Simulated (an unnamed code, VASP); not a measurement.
# Two plane-wave programs on Bi2S3

Contents of INCAR:

```
SYSTEM = Bi2S3
PREC = Accurate ; ENCUT = 500
EDIFF = 1E-7 ; ISMEAR = 0
SIGMA = 0.15 ; LREAL = .FALSE.
LASPH = .TRUE. ; NELM = 120
ALGO = Normal ; ISIF = 3
LWAVE = .FALSE. ; LCHARG = .FALSE.
GGA = PE ; IBRION = 2
NSW = 36 ; EDIFFG = -0.08
GGA_COMPAT = .FALSE. ; NELMIN = 4
```

The input KPOINTS:

```
Automatic mesh
0
G
  2 2 3
  0 0 0
```

POSCAR

```
Bi2S3
1.0
    7.2396323600      0.0000000000      0.0000000000
    0.0000000000      7.2396323600      0.0000000000
    0.0000000000      0.0000000000      4.7036908300
Bi S
4 6
Direct
    0.7250000200      0.2250000200      0.7500000000
    0.2250000200      0.2749999800      0.2500000000
    0.2749999800      0.7749999800      0.7500000000
    0.7749999800      0.7250000200      0.2500000000
    0.5000000000      0.5000000000      0.0000000000
    0.0000000000      0.0000000000      0.0000000000
    0.8530000000      0.3530000000      0.2500000000
    0.3530000000      0.1470000000      0.7500000000
    0.1470000000      0.6470000000      0.2500000000
    0.6470000000      0.8530000000      0.7500000000
```

Input for the unnamed code:

```yaml
crystal:
  lattice:
    - [7.23963236, 0.0, 0.0]
    - [0.0, 7.23963236, 0.0]
    - [0.0, 0.0, 4.70369083]
  atoms:
    - { symbol: Bi, position: [0.72500002, 0.22500002, 0.75] }
    - { symbol: Bi, position: [0.22500002, 0.27499998, 0.25] }
    - { symbol: Bi, position: [0.27499998, 0.77499998, 0.75] }
    - { symbol: Bi, position: [0.77499998, 0.72500002, 0.25] }
    - { symbol: S, position: [0.5, 0.5, 0.0] }
    - { symbol: S, position: [0.0, 0.0, 0.0] }
    - { symbol: S, position: [0.853, 0.353, 0.25] }
    - { symbol: S, position: [0.353, 0.147, 0.75] }
    - { symbol: S, position: [0.147, 0.647, 0.25] }
    - { symbol: S, position: [0.647, 0.853, 0.75] }
basis:
  ecutwfc: 420
kpoints:
  mp_grid: { grid: [2, 2, 3] }
hamiltonian:
  xc: pbe
scf:
  occupations: { method: gaussian, width: 0.15 }
  lower_state_search: "off"
output:
  forces: true
  stress: true
  eigenvalues: true
relax:
  adjacent_minimum: "off"
  f_tol: 0.08
  max_steps: 16
  cell: { stress_tol: 0.8 }
```

Change from the starting cell: species swapped into the Cu3Se2 type (P-42_1m, No. 113).

Alike in both runs: task relaxation of cell and atoms; functional PBE; k mesh 2 × 2 × 3; occupations gaussian, width 0.15 eV; no spin polarisation.

```csv
,VASP,unnamed code
version,VASP 6.6.1,unnamed code
potentials or method,"VASP PAW PBE potentials, release 64 (Bi_d, S)","scalar-relativistic, plane waves, PAW"
plane-wave cutoff (eV),500,420
valence electrons in the cell,96,96
```

VASP gave:

| Property | Result |
| --- | --- |
| gap on the k mesh at the Fermi level, each at its own relaxed structure (eV) | 0.59 |
| relaxed volume (Å³/atom) | 25.85 |
| relaxed length of the cell vector where the two differ most in proportion (Å) | 4.161 |

Question: Estimate the unnamed code's values.

Answer: gap on the k mesh at the Fermi level, each at its own relaxed structure (eV): 0.43; relaxed volume (Å³/atom): 25.42; relaxed length of the cell vector where the two differ most in proportion (Å): 4.080.

The k mesh is coarse, so the values compare programs but aren't converged. Neither program's run includes spin-orbit coupling.

Cost of the runs:

- unnamed code: 80 s of wall time on 1 thread of an Arm Neoverse V1, started by `dft run input.yaml --threads 1 --pin off --max-ram 2560MiB --backend cpu --events-out ev --progress --plain --runs-dir out`.

Each time is that of a single run on a shared host, so it is rough. The unnamed code's time covers its whole relaxation, of 9 steps. The unnamed code was a development build.
